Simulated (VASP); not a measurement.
A run of VASP 6.6.1 is set up as follows.

Contents of POSCAR:

```
Rh
1.0
   -2.3493979282      2.3493979282      1.2816399384
    2.3493979282     -2.3493979282      1.2816399384
    2.3493979282      2.3493979282     -1.2816399384
Rh
2
Direct
    0.0000000000      0.0000000000      0.0000000000
    0.7500000000      0.2500000000      0.5000000000
```

Contents of INCAR.step1:

```
ALGO     = Normal         # electronic algorithm
EDIFF    = 1E-5           # SCF threshold, eV
ENCUT    = 680            # plane-wave cutoff, eV
GGA      = PE             # functional
GGA_COMPAT= False        
ISMEAR   = 0              # smearing method
LASPH    = True           # aspherical terms in the spheres
LCHARG   = False          # write CHGCAR
LREAL    = False          # projectors in reciprocal space
LWAVE    = True           # write WAVECAR
NBANDS   = 24             # bands
NELM     = 120            # most SCF steps
PREC     = Accurate       # precision mode
SIGMA    = 0.1            # smearing width, eV
```

Contents of INCAR.step2:

```
ALGO     = Normal         # electronic algorithm
EDIFF    = 1E-6           # SCF threshold, eV
ENCUT    = 680            # plane-wave cutoff, eV
GGA_COMPAT= False        
ISIF     = 2              # what is computed and relaxed
ISMEAR   = 0              # smearing method
ISTART   = 1            
LASPH    = True           # aspherical terms in the spheres
LCHARG   = True           # write CHGCAR
LELF     = True           # ELF
LMIXTAU  = True         
LREAL    = False          # projectors in reciprocal space
LVHAR    = True         
LWAVE    = False          # write WAVECAR
METAGGA  = R2SCAN         # meta-GGA
NBANDS   = 24             # bands
NELM     = 120            # most SCF steps
PREC     = Accurate       # precision mode
SIGMA    = 0.1            # smearing width, eV
```

The input KPOINTS:

```
k-points
0
Gamma
  8 8 8
```

Potentials or basis: VASP PAW PBE potentials, release 64 (Rh_sv_GW).

Run with:

```bash
$ cat potpaw_PBE.64/Rh_sv_GW/POTCAR > POTCAR
$ cp INCAR.step1 INCAR
$ mpirun -np 1 vasp_std > vasp.out
$ cp INCAR.step2 INCAR
$ mpirun -np 1 vasp_std > vasp.out
```

(1) Predict the band gap on the k mesh.

(2) Estimate the pressure.

## Answers

(1) zero (bands 17 and 18 overlap by 2.20 eV).

(2) 19.5 GPa.

Caveat: the stress differs along the axes, from 15 to 28 GPa; the PAW data sets were made with another functional, which shifts forces and pressure a little.

Time and hardware: the r2SCAN single point behind this (2 atoms in its input) needed 7.8 min of wall time on one MPI rank of Intel Xeon Platinum 8259CL (Skylake/Cascade Lake). The host was shared, so the time is rough.
